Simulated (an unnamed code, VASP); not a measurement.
# Zn27SeS26 in VASP and in the unnamed code

```
Zn Se S
1.0
     0.00000    8.12175    8.12175
     8.12175    0.00000    8.12175
     8.12175    8.12175    0.00000
Zn Se S
27 1 26
Direct
  0.99705 0.99705 0.99705
  0.99705 0.99705 0.34219
  0.99988 0.99988 0.66678
  0.99705 0.34219 0.99705
  0.99976 0.33349 0.33349
  0.99976 0.33349 0.66658
  0.99988 0.66678 0.99988
  0.99976 0.66658 0.33349
  0.99988 0.66678 0.66678
  0.34219 0.99705 0.99705
  0.33349 0.99976 0.33349
  0.33349 0.99976 0.66658
  0.33349 0.33349 0.99976
  0.33333 0.33333 0.33333
  0.33349 0.33349 0.66658
  0.33349 0.66658 0.99976
  0.33349 0.66658 0.33349
  0.33324 0.66670 0.66670
  0.66678 0.99988 0.99988
  0.66658 0.99976 0.33349
  0.66678 0.99988 0.66678
  0.66658 0.33349 0.99976
  0.66658 0.33349 0.33349
  0.66670 0.33324 0.66670
  0.66678 0.66678 0.99988
  0.66670 0.66670 0.33324
  0.66670 0.66670 0.66670
  0.08333 0.08333 0.08333
  0.08358 0.08358 0.41789
  0.08358 0.08358 0.74828
  0.08358 0.41789 0.08358
  0.08338 0.41665 0.41665
  0.08358 0.41789 0.74828
  0.08358 0.74828 0.08358
  0.08358 0.74828 0.41789
  0.08328 0.75002 0.75002
  0.41789 0.08358 0.08358
  0.41665 0.08338 0.41665
  0.41789 0.08358 0.74828
  0.41665 0.41665 0.08338
  0.41665 0.41665 0.41665
  0.41674 0.41674 0.74993
  0.41789 0.74828 0.08358
  0.41674 0.74993 0.41674
  0.41674 0.74993 0.74993
  0.74828 0.08358 0.08358
  0.74828 0.08358 0.41789
  0.75002 0.08328 0.75002
  0.74828 0.41789 0.08358
  0.74993 0.41674 0.41674
  0.74993 0.41674 0.74993
  0.75002 0.75002 0.08328
  0.74993 0.74993 0.41674
  0.75002 0.75002 0.75002
```

Alike in both runs: functional PBE; k mesh 3 × 3 × 3; occupations fermi-dirac, width 0.01 eV; no spin polarisation.

The unnamed code relaxed the structure, and its values are those at the end. VASP's run is a single point on that final structure, the one shown.

|  | VASP | unnamed code |
| --- | --- | --- |
| version | VASP 6.6.1 | unnamed code |
| potentials or method | VASP PAW PBE potentials, release 64 (Zn, Se, S) | plane-wave PAW, scalar-relativistic |
| plane-wave cutoff (eV) | 520 | 420 |
| valence electrons in the cell | 486 | 496 |

The unnamed code gave:

| Property | Result |
| --- | --- |
| gap on the k mesh at the Fermi level (eV) | 2.06 |
| pressure (GPa) | 1.6 |

Task: What did VASP give for the same quantities?

Result: gap on the k mesh at the Fermi level (eV): 2.06; pressure (GPa): 1.7.

With one functional, cell and mesh, what is left measures potentials, basis and numerics. VASP's potentials hold 486 valence electrons a cell and the unnamed code's 496, so a difference there can come from the potentials and not from the codes. The unnamed code's warnings: stress scf threshold loose.

How long it took:

|  | VASP | unnamed code |
| --- | --- | --- |
| wall time | not given | 265 s |
| run on | 1 MPI rank | 4 threads |
| processor | AMD EPYC 7R13 (Zen 3) | Intel Xeon Platinum 8259CL (Skylake/Cascade Lake) |
| GPUs | 1 NVIDIA H100 GPU | none |
| launch command | `mpirun -np 1 vasp_std > vasp.out` | `dft run input.yaml --threads 4 --pin off --max-ram 8192MiB --backend cpu --events-out ev --progress --plain --runs-dir out` |

Each run was timed once on a shared host, so it is rough. The unnamed code's time covers its whole relaxation, of 4 steps. The unnamed code was a development build. These times show the scale of the cost.
